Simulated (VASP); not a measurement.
Here is a VASP 6.6.1 calculation.

File POSCAR:

```
HfN
1.0
    0.0000000000      2.3357763484      2.3357763484
    2.3357763484      0.0000000000      2.3357763484
    2.3357763484      2.3357763484      0.0000000000
Hf N
1 1
Direct
    0.0000000000      0.0000000000      0.0000000000
    0.5000000000      0.5000000000      0.5000000000
```

Contents of INCAR.step1:

```
PREC = Accurate
ENCUT = 520
ISMEAR = 0
SIGMA = 0.1
LREAL = False
LASPH = True
NELM = 80
NBANDS = 14
GGA = PE
ALGO = Normal
EDIFF = 1E-4
LWAVE = True
LCHARG = False
```

Contents of INCAR.step2:

```
PREC = Accurate
ENCUT = 520
EDIFF = 1E-6
ISMEAR = 0
SIGMA = 0.1
LREAL = False
LASPH = True
NELM = 80
ALGO = Normal
ISIF = 2
LWAVE = False
LCHARG = False
METAGGA = R2SCAN
LMIXTAU = True
NBANDS = 14
ISTART = 1
```

File KPOINTS:

```
regular mesh
0
Gamma
  16 16 16
```

Potentials or basis: VASP PAW PBE potentials, release 64 (Hf_pv, N).

Run with:

```console
$ cat potpaw_PBE.64/Hf_pv/POTCAR potpaw_PBE.64/N/POTCAR > POTCAR
$ cp INCAR.step1 INCAR
$ mpirun -np 1 vasp_std > vasp.out
$ cp INCAR.step2 INCAR
$ mpirun -np 1 vasp_std > vasp.out
```

(1) Estimate the pressure.

(2) Estimate the band gap on the k mesh.

Answers

(1) -24.3 GPa.

(2) zero (an odd number of electrons rules out a gap without spin polarisation).

Caveat: the cell stands under tension; the PAW data sets were made with another functional, which shifts forces and pressure a little; spin-orbit coupling is left out, which moves the levels of the heavy elements; an odd number of electrons without spin polarisation forces a metal; a magnetic or distorted state may lie lower.

Timing: the r2SCAN single point behind this (2 atoms in its input) took 3.3 min of wall time on one MPI rank of Intel Xeon 8481C. The host was shared with other jobs.
